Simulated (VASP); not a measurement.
# Ga2Ge2Se3 (R-3m) in VASP: a series of runs

Runs on Ga2Ge2Se3. Level: PBE. Tasks: single point.

Everything below comes from runs of VASP 6.6.1. Logs are shortened: lines on timing, memory, paths and dates and some standing lists are left out, and cuts for length are marked.

## 1. The cell of the first run

Symmetry: R-3m, No. 166, trigonal system. The conventional cell has a = 7.211 Å, b = 7.211 Å, c = 12.191 Å, α = 90.00°, β = 90.00°, γ = 120.00°. Ga (site symmetry 3m) has 3 Se at 2.54 Å and 1 Ge at 2.61 Å within 3.3 Å. Ge (site symmetry -3m) has 2 Ga at 2.61 Å within 3.4 Å. Ge (site symmetry -3m) has 6 Se at 2.91 Å and 2 Ga at 3.48 Å within 3.8 Å. Se (site symmetry 2/m) has 2 Ga at 2.54 Å and 2 Ge at 2.91 Å within 3.3 Å.

The cell was generated, and may not be a known phase.

## 2. Single point, PBE

Contents of INCAR:

```
ALGO = Normal
EDIFF = 1E-6
ENCUT = 500
GGA = PE
GGA_COMPAT = F
ISIF = 2
ISMEAR = 0
LASPH = T
LCHARG = T
LELF = T
LREAL = F
LVHAR = T
LWAVE = F
NBANDS = 45
NELM = 120
PREC = Accurate
SIGMA = 0.15
```

Contents of KPOINTS:

```
k-points
0
Gamma
  3 3 3
```

Contents of POSCAR:

```
Ga2Ge2Se3
1.0
    3.6054552860      2.0816105799      4.0636658860
   -3.6054552860      2.0816105799      4.0636658860
    0.0000000000     -4.1632211599      4.0636658860
Ga Ge Se
2 2 3
Direct
    0.2856386823      0.2856386823      0.2856386823
    0.7143613177      0.7143613177      0.7143613177
    0.5000000000      0.5000000000      0.5000000000
    0.0000000000      0.0000000000      0.0000000000
    0.0000000000      0.0000000000      0.5000000000
    0.5000000000      0.0000000000      0.0000000000
    0.0000000000      0.5000000000      0.0000000000
```

Potentials or basis: VASP PAW PBE potentials, release 64 (Ga_d, Ge_d, Se).

On the command line:

```bash
cat potpaw_PBE.64/Ga_d/POTCAR potpaw_PBE.64/Ge_d/POTCAR potpaw_PBE.64/Se/POTCAR > POTCAR
mpirun -np 1 vasp_std > vasp.out
```

OUTCAR:

```text
EDIFF = 1E-6
   ENCUT = 500
   GGA = PE
   ISIF = 2
   ISMEAR = 0
   LASPH = T
   LREAL = F
   NELM = 120
   PREC = Accurate

 ion  position               nearest neighbor table
   1  0.286  0.286  0.286-   5 2.54   6 2.54   7 2.54   3 2.61
   2  0.714  0.714  0.714-   5 2.54   6 2.54   7 2.54   3 2.61
   3  0.500  0.500  0.500-   1 2.61   2 2.61
   4  0.000  0.000  0.000-
   5  0.000  0.000  0.500-   1 2.54   2 2.54
   6  0.500  0.000  0.000-   1 2.54   2 2.54
   7  0.000  0.500  0.000-   1 2.54   2 2.54

  LATTYP: Found a trigonal (rhomboedric) cell.
 ALAT       =     5.8177135422
 COS(alpha) =     0.2318508453

  Lattice vectors:

 A1 = (   3.6054552860,   2.0816105799,   4.0636658860)
 A2 = (  -3.6054552860,   2.0816105799,   4.0636658860)
 A3 = (   0.0000000000,  -4.1632211599,   4.0636658860)

Analysis of symmetry for initial positions (statically):
=====================================================================
 Subroutine PRICEL returns:
 Original cell was already a primitive cell.

 Routine SETGRP: Setting up the symmetry group for a
 trigonal (rhombohedral) supercell.

 Subroutine GETGRP returns: Found 12 space group operations
 (whereof 12 operations were pure point group operations)
 out of a pool of 12 trial point group operations.

The static configuration has the point symmetry D_3d.

Analysis of symmetry for dynamics (positions and initial velocities):
=====================================================================
 Subroutine PRICEL returns:
 Original cell was already a primitive cell.

 Routine SETGRP: Setting up the symmetry group for a
 trigonal (rhombohedral) supercell.

 Subroutine GETGRP returns: Found 12 space group operations
 (whereof 12 operations were pure point group operations)
 out of a pool of 12 trial point group operations.

The dynamic configuration has the point symmetry D_3d.

 Subroutine INISYM returns: Found 12 space group operations
 (whereof 12 operations are pure point group operations),
 and found     1 'primitive' translations

----------------------------------------------------------------------------------------

                                     Primitive cell

  volume of cell :     182.9906

  direct lattice vectors                    reciprocal lattice vectors
     3.605455286  2.081610580  4.063665886     0.138678741  0.080066208  0.082027741
    -3.605455286  2.081610580  4.063665886    -0.138678741  0.080066208  0.082027741
     0.000000000 -4.163221160  4.063665886     0.000000000 -0.160132417  0.082027741

  length of vectors
     5.817713542  5.817713542  5.817713542     0.179919263  0.179919263  0.179919263

  position of ions in fractional coordinates (direct lattice)
     0.285638682  0.285638682  0.285638682
     0.714361318  0.714361318  0.714361318
     0.500000000  0.500000000  0.500000000
     0.000000000  0.000000000  0.000000000
     1.000000000  1.000000000  0.500000000
     0.500000000  1.000000000  0.000000000
     1.000000000  0.500000000  0.000000000

  ion indices of the primitive-cell ions
   primitive index   ion index
                 1           1
                 2           2
                 3           3
                 4           4
                 5           5
                 6           6
                 7           7

----------------------------------------------------------------------------------------

 KPOINTS: k-points

Automatic generation of k-mesh.
 Grid dimensions read from file:
 generate k-points for:    3    3    3

 Generating k-lattice:

  Cartesian coordinates                     Fractional coordinates (reciprocal lattice)
     0.046226247  0.026688736  0.027342580     0.333333333  0.000000000  0.000000000
    -0.046226247  0.026688736  0.027342580     0.000000000  0.333333333  0.000000000
     0.000000000 -0.053377472  0.027342580     0.000000000  0.000000000  0.333333333

  Length of vectors
     0.059973088  0.059973088  0.059973088

  Shift w.r.t. Gamma in fractional coordinates (k-lattice)
     0.000000000  0.000000000  0.000000000

 Subroutine IBZKPT returns following result:
 ===========================================

 Found      6 irreducible k-points:

 Following reciprocal coordinates:
            Coordinates               Weight
  0.000000  0.000000  0.000000      1.000000
  0.333333  0.000000 -0.000000      6.000000
  0.333333  0.333333 -0.000000      6.000000
 -0.333333  0.333333  0.000000      6.000000
  0.333333  0.333333  0.333333      2.000000
 -0.333333  0.333333  0.333333      6.000000
   k-points           NKPTS =      6   k-points in BZ     NKDIM =      6   number of bands    NBANDS=     45
   number of dos      NEDOS =    301   number of ions     NIONS =      7
   total plane-waves  NPLWV =  74088
   dimension x,y,z NGX =    42 NGY =   42 NGZ =   42
   dimension x,y,z NGXF=    84 NGYF=   84 NGZF=   84
   ions per type =               2   2   3
   NGX,Y,Z   is equivalent  to a cutoff of  12.00, 12.00, 12.00 a.u.
   NGXF,Y,Z  is equivalent  to a cutoff of  24.00, 24.00, 24.00 a.u.
 SYSTEM =  unknown system
   PREC   = accura    normal or accurate (medium, high low for compatibility)
   ISTART =      0    job   : 0-new  1-cont  2-samecut
   ICHARG =      2    charge: 1-file 2-atom 10-const
   ISPIN  =      1    spin polarized calculation?
   LNONCOLLINEAR =      F non collinear calculations
   LSORBIT =      F    spin-orbit coupling
   LASPH  =      T    aspherical Exc in radial PAW
   ENCUT  =  500.0 eV  36.75 Ry    6.06 a.u.  10.61 10.61 10.61*2*pi/ulx,y,z
   NELM   =    120;   NELMIN=  2; NELMDL= -5     # of ELM steps
   EDIFF  = 0.1E-05   stopping-criterion for ELM
   LREAL  =      F    real-space projection
   EDIFFG = 0.1E-04   stopping-criterion for IOM
   NSW    =      0    number of steps for IOM
   IBRION =     -1    ionic relax: 0-MD 1-quasi-New 2-CG
   NFREE  =      0    steps in history (QN), initial steepest desc. (CG)
   ISIF   =      2    stress and relaxation
   ISYM   =      2    0-nonsym 1-usesym 2-fastsym
   POTIM  = 0.5000    time-step for ionic-motion
   TEBEG  =    0.0;   TEEND  =   0.0 temperature during run
   PSTRESS=    0.0 pullay stress
   NELECT =      72.0000    total number of electrons
   NUPDOWN=      -1.0000    fix difference up-down
   EMIN   =  10.00;   EMAX   =-10.00  energy-range for DOS
   EFERMI =   0.00;   METHOD = LEGACY
   ISMEAR =     0;   SIGMA  =   0.15  broadening in eV -4-tet -1-fermi 0-gaus
   EFERMI_NEDOS =   21; number of points for ismear=-14 and -15
   IALGO  =     38    algorithm
   IMIX   =      4    mixing-type and parameters
     AMIX     =   0.40;   BMIX     =  1.00
     AMIX_MAG =   1.60;   BMIX_MAG =  1.00
  volume/ion in A,a.u.               =      26.14       176.41
  Fermi-wavevector in a.u.,A,eV,Ry     =   1.199617  2.266948 19.579894  1.439082
  Thomas-Fermi vector in A             =   2.335475
   LORBIT       =      0    0 simple, 1 ext, 2 COOP (PROOUT), +10 PAW based schemes
   GGA     = PE    functional components
   LHFCALC =     F    Hartree Fock is set to
   AEXX    =    0.0000 exact exchange contribution
   IVDW    =     0    specifies the selected vdW correction
   LEPSILON=     F    determine dielectric tensor
   LRPA    =     F    only Hartree local field effects (RPA)
 non-spin polarized calculation
 Gauss-broadening in eV      SIGMA  =   0.15
  energy-cutoff  :      500.00
  volume of cell :      182.99
 maximum number of plane-waves:      4659
 NGX is ok and might be reduce to    42

 number of electron      71.9999970 magnetization

 Free energy of the ion-electron system (eV)
  ---------------------------------------------------
  ext. energy  EPLUGINS =         0.00000000
  ---------------------------------------------------
  free energy    TOTEN  =       -25.20416442 eV

  energy without entropy =      -25.19653310  energy(sigma->0) =      -25.20034876

 E-fermi :   3.3311     XC(G=0):  -9.2121

 val. band max:        3.1493932084   @ k =   0.3333   0.3333   0.3333
 cond. band min:       3.5614685724   @ k =  -0.3333   0.3333   0.0000
 fundamental gap:      0.4120753640
 Fermi energy:         3.3310955479

 k-point     1 :       0.0000    0.0000    0.0000
  band No.  band energies     occupation
      1     -22.1429      2.00000
      2     -22.1429      2.00000
      3     -22.0334      2.00000
      4     -22.0334      2.00000
      5     -22.0083      2.00000
      6     -21.8195      2.00000
[... 37 lines left out ...]
     44       8.3642      0.00000
     45       8.4248      0.00000

 k-point     2 :       0.3333    0.0000   -0.0000
  band No.  band energies     occupation
      1     -22.1429      2.00000
      2     -22.1429      2.00000
      3     -22.0334      2.00000
      4     -22.0333      2.00000
      5     -22.0083      2.00000
      6     -21.8195      2.00000
[... 37 lines left out ...]
     44       7.9545      0.00000
     45       8.3950      0.00000

 k-point     3 :       0.3333    0.3333   -0.0000
  band No.  band energies     occupation
      1     -22.1429      2.00000
      2     -22.1429      2.00000
      3     -22.0334      2.00000
      4     -22.0333      2.00000
      5     -22.0084      2.00000
      6     -21.8194      2.00000
[... 37 lines left out ...]
     44       7.5905      0.00000
     45       7.9006      0.00000

 k-point     4 :      -0.3333    0.3333    0.0000
  band No.  band energies     occupation
      1     -22.1429      2.00000
      2     -22.1429      2.00000
      3     -22.0334      2.00000
      4     -22.0333      2.00000
      5     -22.0084      2.00000
      6     -21.8194      2.00000
[... 37 lines left out ...]
     44       7.8463      0.00000
     45       8.1454      0.00000

 k-point     5 :       0.3333    0.3333    0.3333
  band No.  band energies     occupation
      1     -22.1429      2.00000
      2     -22.1429      2.00000
      3     -22.0333      2.00000
      4     -22.0333      2.00000
      5     -22.0084      2.00000
      6     -21.8192      2.00000
[... 37 lines left out ...]
     44       6.8059      0.00000
     45       8.1498      0.00000

 k-point     6 :      -0.3333    0.3333    0.3333
  band No.  band energies     occupation
      1     -22.1429      2.00000
      2     -22.1429      2.00000
      3     -22.0333      2.00000
      4     -22.0333      2.00000
      5     -22.0084      2.00000
      6     -21.8192      2.00000
[... 37 lines left out ...]
     44       7.1324      0.00000
     45       8.6733      0.00000

------------------------ aborting loop because EDIFF is reached ----------------------------------------

  FORCE on cell =-STRESS in cart. coord.  units (eV):
  Direction    XX          YY          ZZ          XY          YZ          ZX
  --------------------------------------------------------------------------------------
  -------------------------------------------------------------------------------------
  Total       -0.3436831     -0.3436831     -0.1085412      0.0000000      0.0000000      0.0000000
  in kB       -3.0091228     -3.0091228     -0.9503342      0.0000000      0.0000000      0.0000000
  external PRESSURE =      -2.3228599 kB  Pullay stress =       0.0000000 kB

 VOLUME and BASIS-vectors are now :
 -----------------------------------------------------------------------------
  energy-cutoff  :      500.00
  volume of cell :      182.99
      direct lattice vectors                 reciprocal lattice vectors
     3.605455286  2.081610580  4.063665886     0.138678741  0.080066208  0.082027741
    -3.605455286  2.081610580  4.063665886    -0.138678741  0.080066208  0.082027741
     0.000000000 -4.163221160  4.063665886     0.000000000 -0.160132417  0.082027741

 POSITION                                       TOTAL-FORCE (eV/Angst)
 -----------------------------------------------------------------------------------
      0.00000     -0.00000      3.48222        -0.000000     -0.000000      0.037178
      0.00000     -0.00000      8.70878        -0.000000      0.000000     -0.037178
      0.00000     -0.00000      6.09550         0.000000      0.000000      0.000000
      0.00000      0.00000      0.00000        -0.000000      0.000000     -0.000000
      0.00000     -2.08161      2.03183        -0.000000      0.000000      0.000000
      1.80273      1.04081      2.03183        -0.000000      0.000000     -0.000000
     -1.80273      1.04081      2.03183        -0.000000      0.000000      0.000000
 -----------------------------------------------------------------------------------
    total drift:                               -0.000000      0.000000     -0.000000

  FREE ENERGIE OF THE ION-ELECTRON SYSTEM (eV)
  ---------------------------------------------------
  free  energy   TOTEN  =       -25.2041644209 eV

  energy  without entropy=      -25.1965330995  energy(sigma->0) =      -25.20034876
```

It took 61 s on 1 thread of Intel Xeon 8481C, shared host; peak memory 0.28 GiB.

What came out:

| Item | Value |
| --- | --- |
| Free energy | -25.2042 eV |
| Pressure | -0.2 GPa |
| Largest force | 0.037 eV/Å |
| Band gap on the k mesh | 0.41 eV (least direct gap 0.55 eV) |

Forces on the atoms (eV/Å):
```
Ga   0.000  0.000  0.037
Ga   0.000  0.000 -0.037
Ge   0.000  0.000  0.000
Ge   0.000  0.000  0.000
Se   0.000  0.000  0.000
Se   0.000  0.000  0.000
Se   0.000  0.000  0.000
```

A k mesh can miss the band edges.

## 3. Single point, PBE

This run uses another cell than the first one, of 22.74 Å³/atom.

Contents of INCAR:

```
  PREC = Accurate
  ENCUT = 500
  EDIFF = 1E-6
  ISMEAR = 0
  SIGMA = 0.15
  LREAL = F
  LASPH = T
  NELM = 120
  ALGO = Normal
  ISIF = 2
  LWAVE = F
  LCHARG = F
  GGA = PE
  NBANDS = 45
  GGA_COMPAT = F
```

Contents of KPOINTS:

```
Automatic mesh
0
Gamma
  3 3 3
```

Contents of POSCAR:

```
Ga2Ge2Se3
1.0
    3.0550171740      1.7638149878      4.9240475757
   -3.0550171740      1.7638149878      4.9240475757
    0.0000000000     -3.5276299756      4.9240475757
Ga Ge Se
2 2 3
Direct
    0.5000000000      0.5000000000      0.5000000000
    0.0000000000      0.0000000000      0.0000000000
    0.8091003053      0.8091003053      0.8091003053
    0.1908996947      0.1908996947      0.1908996947
    0.5000000000      0.5000000000      0.0000000000
    0.0000000000      0.5000000000      0.5000000000
    0.5000000000      0.0000000000      0.5000000000
```

Potentials or basis: VASP PAW PBE potentials, release 64 (Ga_d, Ge_d, Se).

On the command line:

```bash
cat potpaw_PBE.64/Ga_d/POTCAR potpaw_PBE.64/Ge_d/POTCAR potpaw_PBE.64/Se/POTCAR > POTCAR
mpirun -np 1 vasp_std > vasp.out
```

Run time: 56 s. Hardware: 1 thread of Intel Xeon 8481C, shared host; peak memory 0.33 GiB.

It converged, with:

| Item | Value |
| --- | --- |
| Free energy | -23.6123 eV |
| Pressure | -0.1 GPa |
| Largest force | 0.012 eV/Å |
| Band gap on the k mesh | zero (bands 36 and 37 overlap by 0.49 eV) |

Forces on the atoms (eV/Å):
```
Ga   0.000  0.000  0.000
Ga   0.000  0.000  0.000
Ge   0.000  0.000  0.012
Ge   0.000  0.000 -0.012
Se   0.000  0.000  0.000
Se   0.000  0.000  0.000
Se   0.000  0.000  0.000
```

Stress tensor (GPa, compression positive):
```
 0.04  0.00  0.00
 0.00  0.04  0.00
 0.00  0.00 -0.27
```

Levels at points of the mesh, in eV from the Fermi level:
| k point | band 32 | band 33 | band 34 | band 35 | band 36 | band 37 | band 38 | band 39 |
| --- | --- | --- | --- | --- | --- | --- | --- | --- |
| (0.00, 0.00, 0.00) | -3.69 | -3.69 | -1.15 | -1.15 | 0.33 | 0.69 | 0.69 | 2.56 |

Caveat: the k points lie up to 0.42 Å⁻¹ apart.

The gap in the log of VASP goes by the Fermi energy; the results here count the filled bands.